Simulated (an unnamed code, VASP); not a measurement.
MnS: VASP beside the unnamed code

```xyz
2
Lattice="0.0000 2.6045 2.6045 2.6045 0.0000 2.6045 2.6045 2.6045 0.0000" Properties=species:S:1:pos:R:3 pbc="T T T"
Mn    0.0000    0.0000    0.0000
S     2.6045    2.6045    2.6045
```

Alike in both runs: task relaxation of cell and atoms; functional PBEsol; dispersion D3(BJ); k mesh 9 × 9 × 9; occupations fermi-dirac, width 0.05 eV; collinear spin.

|  | VASP | unnamed code |
| --- | --- | --- |
| version | VASP 6.6.1 | unnamed code |
| potentials or method | VASP PAW PBE potentials, release 64 (Mn_pv, S), cutoff 600 eV | all-electron LAPW, scalar-relativistic |

|  | VASP | unnamed code | unnamed code less VASP |
| --- | --- | --- | --- |
| net moment per atom (μB) | 1.97 | 2.14 | +0.176 |
| size of the moment on the site where the two differ most (μB) | 3.65 | 4.04 | +0.390 |
| relaxed volume (Å³/atom) | 14.40 | 15.76 | +1.359 |
| relaxed length of the cell vector where the two differ most in proportion (Å) | 3.441 | 3.546 | +0.1050 |

The net moments are unlike, so the other rows may belong to different states. VASP's potentials were made for PBE, not for PBEsol. Site moments also hang on the region over which each program counts them. The unnamed code ran all-electron here, and VASP with PAW potentials.

Noted on VASP's run: the volume moved by over 15 %.

How long it took:

|  | VASP | unnamed code |
| --- | --- | --- |
| wall time | not given | 171 s |
| run on | 1 core | 2 threads |
| processor | AMD EPYC 9755 | Arm Neoverse V1 |
| launch command | `mpirun -np 1 vasp_std > vasp.out` | `dft run input.yaml --threads 2 --pin off --max-ram 6144MiB --backend cpu --events-out ev --progress --plain --runs-dir out` |

Each time is that of a single run on a shared host, so it is rough. The unnamed code's time covers its whole relaxation, of 25 steps. The unnamed code was a development build.
